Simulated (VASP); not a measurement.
Set up this calculation in VASP 6.6.1, as the native input.

```
Task                   : single point
Functional             : r2SCAN
Potentials or basis    : VASP PAW PBE potentials, release 64 (Fe)
Cutoff                 : 520 eV
k mesh                 : 16 × 16 × 16
Occupations            : fermi-dirac, width 0.1 eV
Spin                   : no spin polarisation
Dipole correction      : no
Further INCAR settings : ALGO = Normal; EDIFF = 1e-06; NBANDS = 10
```

The system is Fe.

```
CELL_PARAMETERS angstrom
2.17780 0.00000 0.00000
0.00000 2.17780 0.00000
0.00000 0.00000 2.17780
ATOMIC_POSITIONS crystal
Fe 0.00000 0.00000 0.00000
```

This cell differs from its parent crystal: volume scaled by 0.92.

One way to write it, as run:

POSCAR

```
Fe
1.0
    2.1777971002      0.0000000000      0.0000000000
    0.0000000000      2.1777971002      0.0000000000
    0.0000000000      0.0000000000      2.1777971002
Fe
1
Direct
    0.0000000000      0.0000000000      0.0000000000
```

INCAR.step1

```
PREC = Accurate
ENCUT = 520
ISMEAR = -1
SIGMA = 0.1
LREAL = False
LASPH = True
NELM = 80
NBANDS = 10
GGA = PE
ALGO = Normal
EDIFF = 1E-4
LWAVE = True
LCHARG = False
```

INCAR.step2

```
PREC = Accurate
ENCUT = 520
EDIFF = 1E-6
ISMEAR = -1
SIGMA = 0.1
LREAL = False
LASPH = True
NELM = 80
ALGO = Normal
ISIF = 2
LWAVE = False
LCHARG = False
METAGGA = R2SCAN
LMIXTAU = True
NBANDS = 10
ISTART = 1
```

KPOINTS

```
Automatic mesh
0
Gamma
  16 16 16
```

Potentials or basis: VASP PAW PBE potentials, release 64 (Fe).

Command:

```bash
$ cat potpaw_PBE.64/Fe/POTCAR > POTCAR
$ cp INCAR.step1 INCAR
$ mpirun -np 1 vasp_std > vasp.out
$ cp INCAR.step2 INCAR
$ mpirun -np 1 vasp_std > vasp.out
```

Results of the run:

| Quantity | Value |
| --- | --- |
| Pressure | 23.3 GPa |
| Band gap on the k mesh | zero (band 4 reaches 9.58 eV, above the bottom of band 5 at 6.22 eV) |

Caveat: the PAW data sets were made with another functional, which shifts forces and pressure a little; the run has no spin polarisation.

Run time: 11 s on 1 thread of Intel(R) Xeon(R) 6975P-C (Granite Rapids), with other jobs on the host, peak memory 0.12 GiB.
